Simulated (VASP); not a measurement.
# YSe2 (Immm) in VASP: notebook

YSe2 is run at these levels: HSE06; tasks: single point.

Program: VASP 6.6.1. These are calculated values, not measurements. Logs are shortened: lines on timing, memory, paths and dates and some standing lists are left out, and cuts for length are marked.

### 1 The cell of the first run

Symmetry: Immm, No. 71, orthorhombic system. Conventional cell: a = 4.085 Å, b = 5.680 Å, c = 13.351 Å, α = 90.00°, β = 90.00°, γ = 90.00°. Y (site symmetry mm2) has 8 Se at 2.79 to 3.11 Å within 3.7 Å. Se (site symmetry mm2) has 4 Y at 2.79 to 2.94 Å and 8 Se at 3.69 to 3.81 Å within 3.9 Å. Within 3.3 Å of Se (site symmetry m2m) lie 2 Se at 2.39 to 3.29 Å and 4 Y at 3.11 Å.

### 2 Single point, HSE06

File POSCAR:

```
YSe2
1.0
   -2.0425305596      2.8400859590      6.6755306718
    2.0425305596     -2.8400859590      6.6755306718
    2.0425305596      2.8400859590     -6.6755306718
Y Se
2 4
Direct
    0.8492217984      0.8492217984      0.0000000000
    0.1507782016      0.1507782016      0.0000000000
    0.7065929742      0.2065929742      0.5000000000
    0.2934070258      0.7934070258      0.5000000000
    0.7897068767      0.5000000000      0.2897068767
    0.2102931233      0.5000000000      0.7102931233
```

File INCAR.step1:

```
SYSTEM = YSe2
PREC = Accurate
ENCUT = 520
EDIFF = 1E-5
ISMEAR = 0
SIGMA = 0.01
LREAL = .False.
LASPH = .True.
NELM = 60
ALGO = Normal
ISIF = 2
LWAVE = .True.
LCHARG = .False.
NBANDS = 32
GGA = PE
KPAR = 4
```

File INCAR.step2:

```
SYSTEM = YSe2
PREC = Accurate
ENCUT = 520
EDIFF = 1E-6
ISMEAR = 0
SIGMA = 0.01
LREAL = .False.
LASPH = .True.
NELM = 60
ALGO = Normal
ISIF = 2
LWAVE = .False.
LCHARG = .False.
GGA = PE
LHFCALC = .True.
HFSCREEN = 0.2079
PRECFOCK = Fast
NBANDS = 32
ISTART = 1
KPAR = 4
```

File KPOINTS:

```
regular mesh
0
Gamma
  4 4 4
  0 0 0
```

Potentials or basis: VASP PAW PBE potentials, release 64 (Y_sv, Se).

Started as:

```bash
$ cat potpaw_PBE.64/Y_sv/POTCAR potpaw_PBE.64/Se/POTCAR > POTCAR
$ cp INCAR.step1 INCAR
$ mpirun -np 4 vasp_std > vasp.out
$ cp INCAR.step2 INCAR
$ mpirun -np 4 vasp_std > vasp.out
```

OUTCAR:

```text
SYSTEM = YSe2
   PREC = Accurate
   ENCUT = 520
   EDIFF = 1E-6
   ISMEAR = 0
   LREAL = .False.
   LASPH = .True.
   NELM = 60
   ISIF = 2
   GGA = PE
   LHFCALC = .True.
   HFSCREEN = 0.2079
   PRECFOCK = Fast
   ISTART = 1

 ion  position               nearest neighbor table
   1  0.849  0.849  0.000-   3 2.79   3 2.79   4 2.94   4 2.94   5 3.11   5 3.11   6 3.11   6 3.11
                             2 4.03
   2  0.151  0.151  0.000-   4 2.79   4 2.79   3 2.94   3 2.94   6 3.11   5 3.11   6 3.11   5 3.11
                             1 4.03
   3  0.707  0.207  0.500-   1 2.79   1 2.79   2 2.94   2 2.94
   4  0.293  0.793  0.500-   2 2.79   2 2.79   1 2.94   1 2.94
   5  0.790  0.500  0.290-   6 2.39   1 3.11   2 3.11   2 3.11   1 3.11
   6  0.210  0.500  0.710-   5 2.39   2 3.11   1 3.11   2 3.11   1 3.11

  LATTYP: Found a body centered orthorhombic cell.
 ALAT       =     4.0850611192
 B/A-ratio  =     1.3904741575
 C/A-ratio  =     3.2682647711

  Lattice vectors:

 A1 = (  -2.0425305596,   2.8400859590,   6.6755306718)
 A2 = (   2.0425305596,  -2.8400859590,   6.6755306718)
 A3 = (   2.0425305596,   2.8400859590,  -6.6755306718)

Analysis of symmetry for initial positions (statically):
=====================================================================
 Subroutine PRICEL returns:
 Original cell was already a primitive cell.

 Routine SETGRP: Setting up the symmetry group for a
 body centered orthorhombic supercell.

 Subroutine GETGRP returns: Found  8 space group operations
 (whereof  8 operations were pure point group operations)
 out of a pool of  8 trial point group operations.

The static configuration has the point symmetry D_2h.

Analysis of symmetry for dynamics (positions and initial velocities):
=====================================================================
 Subroutine PRICEL returns:
 Original cell was already a primitive cell.

 Routine SETGRP: Setting up the symmetry group for a
 body centered orthorhombic supercell.

 Subroutine GETGRP returns: Found  8 space group operations
 (whereof  8 operations were pure point group operations)
 out of a pool of  8 trial point group operations.

The dynamic configuration has the point symmetry D_2h.

 Subroutine INISYM returns: Found  8 space group operations
 (whereof  8 operations are pure point group operations),
 and found     1 'primitive' translations

----------------------------------------------------------------------------------------

                                     Primitive cell

  volume of cell :     154.8980

  direct lattice vectors                    reciprocal lattice vectors
    -2.042530560  2.840085959  6.675530672     0.000000000  0.176051009  0.074900412
     2.042530560 -2.840085959  6.675530672     0.244794379  0.000000000  0.074900412
     2.042530560  2.840085959 -6.675530672     0.244794379  0.176051009  0.000000000

  length of vectors
     7.536625843  7.536625843  7.536625843     0.191321796  0.255996796  0.301526526

  position of ions in fractional coordinates (direct lattice)
     0.849221798  0.849221798  0.000000000
     0.150778202  0.150778202  0.000000000
     0.706592974  0.206592974  0.500000000
     0.293407026  0.793407026  0.500000000
     0.789706877  0.500000000  0.289706877
     0.210293123  0.500000000  0.710293123

  ion indices of the primitive-cell ions
   primitive index   ion index
                 1           1
                 2           2
                 3           3
                 4           4
                 5           5
                 6           6

----------------------------------------------------------------------------------------

 KPOINTS: regular mesh

Automatic generation of k-mesh.
 Grid dimensions read from file:
 generate k-points for:    4    4    4

 Generating k-lattice:

  Cartesian coordinates                     Fractional coordinates (reciprocal lattice)
     0.000000000  0.044012752  0.018725103     0.250000000  0.000000000  0.000000000
     0.061198595  0.000000000  0.018725103     0.000000000  0.250000000  0.000000000
     0.061198595  0.044012752  0.000000000     0.000000000  0.000000000  0.250000000

  Length of vectors
     0.047830449  0.063999199  0.075381632

  Shift w.r.t. Gamma in fractional coordinates (k-lattice)
     0.000000000  0.000000000  0.000000000

 Subroutine IBZKPT returns following result:
 ===========================================

 Found     18 irreducible k-points:

 Following reciprocal coordinates:
            Coordinates               Weight
  0.000000  0.000000  0.000000      1.000000
  0.250000  0.000000  0.000000      4.000000
  0.500000  0.000000  0.000000      2.000000
  0.000000  0.250000  0.000000      4.000000
  0.250000  0.250000  0.000000      8.000000
  0.500000  0.250000  0.000000      8.000000
[... 10 lines left out ...]
 -0.250000 -0.250000  0.250000      2.000000
  0.500000  0.500000  0.500000      1.000000
   k-points           NKPTS =     18   k-points in BZ     NKDIM =     64   number of bands    NBANDS=     32
   number of dos      NEDOS =    301   number of ions     NIONS =      6
   total plane-waves  NPLWV = 175616
   dimension x,y,z NGX =    56 NGY =   56 NGZ =   56
   dimension x,y,z NGXF=   112 NGYF=  112 NGZF=  112
   ions per type =               2   4
   NGX,Y,Z   is equivalent  to a cutoff of  12.35, 12.35, 12.35 a.u.
   NGXF,Y,Z  is equivalent  to a cutoff of  24.71, 24.71, 24.71 a.u.
 SYSTEM =  YSe2
   PREC   = accura    normal or accurate (medium, high low for compatibility)
   ISTART =      1    job   : 0-new  1-cont  2-samecut
   ICHARG =      0    charge: 1-file 2-atom 10-const
   ISPIN  =      1    spin polarized calculation?
   LNONCOLLINEAR =      F non collinear calculations
   LSORBIT =      F    spin-orbit coupling
   LASPH  =      T    aspherical Exc in radial PAW
   ENCUT  =  520.0 eV  38.22 Ry    6.18 a.u.  14.01 14.01 14.01*2*pi/ulx,y,z
   NELM   =     60;   NELMIN=  2; NELMDL=  0     # of ELM steps
   EDIFF  = 0.1E-05   stopping-criterion for ELM
   LREAL  =      F    real-space projection
   EDIFFG = 0.1E-04   stopping-criterion for IOM
   NSW    =      0    number of steps for IOM
   IBRION =     -1    ionic relax: 0-MD 1-quasi-New 2-CG
   NFREE  =      0    steps in history (QN), initial steepest desc. (CG)
   ISIF   =      2    stress and relaxation
   ISYM   =      3    0-nonsym 1-usesym 2-fastsym
   POTIM  = 0.5000    time-step for ionic-motion
   TEBEG  =    0.0;   TEEND  =   0.0 temperature during run
   PSTRESS=    0.0 pullay stress
   NELECT =      46.0000    total number of electrons
   NUPDOWN=      -1.0000    fix difference up-down
   EMIN   =  10.00;   EMAX   =-10.00  energy-range for DOS
   EFERMI =   0.00;   METHOD = LEGACY
   ISMEAR =     0;   SIGMA  =   0.01  broadening in eV -4-tet -1-fermi 0-gaus
   EFERMI_NEDOS =   21; number of points for ismear=-14 and -15
   IALGO  =     38    algorithm
   IMIX   =      1    mixing-type and parameters
     AMIX     =   0.40;   BMIX     =  1.00
     AMIX_MAG =   1.60;   BMIX_MAG =  1.00
  volume/ion in A,a.u.               =      25.82       174.22
  Fermi-wavevector in a.u.,A,eV,Ry     =   1.092225  2.064006 16.231148  1.192956
  Thomas-Fermi vector in A             =   2.228486
   LORBIT       =      0    0 simple, 1 ext, 2 COOP (PROOUT), +10 PAW based schemes
   GGA     = PE    functional components
   LHFCALC =     T    Hartree Fock is set to
   PRECFOCK=fast      Normal, Fast or Accurate (Low or Medium for compatibility)
   ENCUT4O =  -1.0   cutoff for four orbital integrals eV
   NKREDX  =     1    reduce k-point grid by
   NKREDY  =     1    reduce k-point grid by
   NKREDZ  =     1    reduce k-point grid by
   AEXX    =    0.2500 exact exchange contribution
   HFSCREEN=    0.2079 screening length (either q_TF or 0.3 A-1)
   HFSCREENC=   0.2079 screening length for correlation (either q_TF or 0.3 A-1)
   ENCUTFOCK=  -1.0 apply spherical cutoff to Coloumb kernel
   IVDW    =     0    specifies the selected vdW correction
   LEPSILON=     F    determine dielectric tensor
   LRPA    =     F    only Hartree local field effects (RPA)
 non-spin polarized calculation
 Gauss-broadening in eV      SIGMA  =   0.01
  energy-cutoff  :      520.00
  volume of cell :      154.90
 maximum number of plane-waves:      4187
  NGX = 32; NGY = 32; NGZ = 32

 number of electron      46.0000000 magnetization

 Free energy of the ion-electron system (eV)
  ---------------------------------------------------
  ext. energy  EPLUGINS =         0.00000000
  ---------------------------------------------------
  free energy    TOTEN  =       -42.93341074 eV

  energy without entropy =      -42.93341074  energy(sigma->0) =      -42.93341074

 E-fermi :   2.8930     XC(G=0):  -7.9044

 val. band max:        2.7959168159   @ k =   0.5000   0.5000   0.5000
 cond. band min:       3.8448542882   @ k =   0.2500  -0.2500   0.2500
 fundamental gap:      1.0489374723
 Fermi energy:         2.8929954559

 k-point     1 :       0.0000    0.0000    0.0000
  band No.  band energies     occupation
      1     -42.7441      2.00000
      2     -42.7366      2.00000
      3     -21.5259      2.00000
      4     -21.3897      2.00000
      5     -21.3600      2.00000
      6     -21.3419      2.00000
[... 24 lines left out ...]
     31       7.6768      0.00000
     32       7.7052      0.00000

 k-point     2 :       0.2500    0.0000    0.0000
  band No.  band energies     occupation
      1     -42.7432      2.00000
      2     -42.7375      2.00000
      3     -21.5182      2.00000
      4     -21.4158      2.00000
      5     -21.3460      2.00000
      6     -21.3420      2.00000
[... 24 lines left out ...]
     31       7.4630      0.00000
     32       8.0192      0.00000

 k-point     3 :       0.5000    0.0000    0.0000
  band No.  band energies     occupation
      1     -42.7418      2.00000
      2     -42.7388      2.00000
      3     -21.5084      2.00000
      4     -21.4372      2.00000
      5     -21.3420      2.00000
      6     -21.3364      2.00000
[... 24 lines left out ...]
     31       8.0666      0.00000
     32       8.1576      0.00000

 k-point     4 :       0.0000    0.2500    0.0000
  band No.  band energies     occupation
      1     -42.7405      2.00000
      2     -42.7348      2.00000
      3     -21.4946      2.00000
      4     -21.4208      2.00000
      5     -21.4008      2.00000
      6     -21.3832      2.00000
[... 24 lines left out ...]
     31       8.1210      0.00000
     32       8.4379      0.00000

 k-point     5 :       0.2500    0.2500    0.0000
  band No.  band energies     occupation
      1     -42.7396      2.00000
      2     -42.7358      2.00000
      3     -21.4835      2.00000
      4     -21.4283      2.00000
      5     -21.4149      2.00000
      6     -21.3889      2.00000
[... 374 lines left out ...]
     31       8.0421      0.00000
     32       8.2635      0.00000

 k-point    16 :       0.5000   -0.2500    0.2500
  band No.  band energies     occupation
      1     -42.7415      2.00000
      2     -42.7391      2.00000
      3     -21.4945      2.00000
      4     -21.4370      2.00000
      5     -21.3584      2.00000
      6     -21.3485      2.00000
[... 24 lines left out ...]
     31       7.9761      0.00000
     32       8.2296      0.00000

 k-point    17 :      -0.2500   -0.2500    0.2500
  band No.  band energies     occupation
      1     -42.7430      2.00000
      2     -42.7376      2.00000
      3     -21.5075      2.00000
      4     -21.4093      2.00000
      5     -21.3650      2.00000
      6     -21.3486      2.00000
[... 24 lines left out ...]
     31       7.8936      0.00000
     32       7.9205      0.00000

 k-point    18 :       0.5000    0.5000    0.5000
  band No.  band energies     occupation
      1     -42.7411      2.00000
      2     -42.7396      2.00000
      3     -21.4729      2.00000
      4     -21.4452      2.00000
      5     -21.3692      2.00000
      6     -21.3526      2.00000
[... 24 lines left out ...]
     31       7.9576      0.00000
     32       8.3065      0.00000

------------------------ aborting loop because EDIFF is reached ----------------------------------------

  FORCE on cell =-STRESS in cart. coord.  units (eV):
  Direction    XX          YY          ZZ          XY          YZ          ZX
  --------------------------------------------------------------------------------------
  -------------------------------------------------------------------------------------
  Total       -0.4935294     -0.6528774     -0.5373756     -0.0000000      0.0000000      0.0000000
  in kB       -5.1047888     -6.7529939     -5.5583090     -0.0000000      0.0000000      0.0000000
  external PRESSURE =      -5.8053639 kB  Pullay stress =       0.0000000 kB

 VOLUME and BASIS-vectors are now :
 -----------------------------------------------------------------------------
  energy-cutoff  :      520.00
  volume of cell :      154.90
      direct lattice vectors                 reciprocal lattice vectors
    -2.042530560  2.840085959  6.675530672     0.000000000  0.176051009  0.074900412
     2.042530560 -2.840085959  6.675530672     0.244794379  0.000000000  0.074900412
     2.042530560  2.840085959 -6.675530672     0.244794379  0.176051009  0.000000000

 POSITION                                       TOTAL-FORCE (eV/Angst)
 -----------------------------------------------------------------------------------
      0.00000      0.00000     11.33801         0.000000     -0.000000     -0.046879
      0.00000      0.00000      2.01305        -0.000000     -0.000000      0.046879
      0.00000      2.84009      2.75824         0.000000     -0.000000      0.050047
      2.04253      0.00000      3.91730         0.000000     -0.000000     -0.050047
      0.00000      1.64558      6.67553        -0.000000      0.146220      0.000000
      2.04253      1.19450      0.00000         0.000000     -0.146220     -0.000000
 -----------------------------------------------------------------------------------
    total drift:                               -0.000000     -0.000000      0.000000

  FREE ENERGIE OF THE ION-ELECTRON SYSTEM (eV)
  ---------------------------------------------------
  free  energy   TOTEN  =       -42.9334107429 eV

  energy  without entropy=      -42.9334107429  energy(sigma->0) =      -42.93341074
```

Wall time 39 min (4 MPI ranks of Intel Xeon 6975P-C (Granite Rapids), shared host); peak memory 0.61 GiB.

What came out:

```
Free energy            : -42.9334 eV
Pressure               : -0.6 GPa
Largest force          : 0.146 eV/Å
Band gap on the k mesh : 1.05 eV (least direct gap 1.59 eV)
```

Forces on the atoms (eV/Å):
```
Y    0.000  0.000 -0.047
Y    0.000  0.000  0.047
Se   0.000  0.000  0.050
Se   0.000  0.000 -0.050
Se   0.000  0.146  0.000
Se   0.000 -0.146  0.000
```

Caveat: the PAW data sets were made with another functional, which shifts forces and pressure a little.

[end of part 1 of 2]
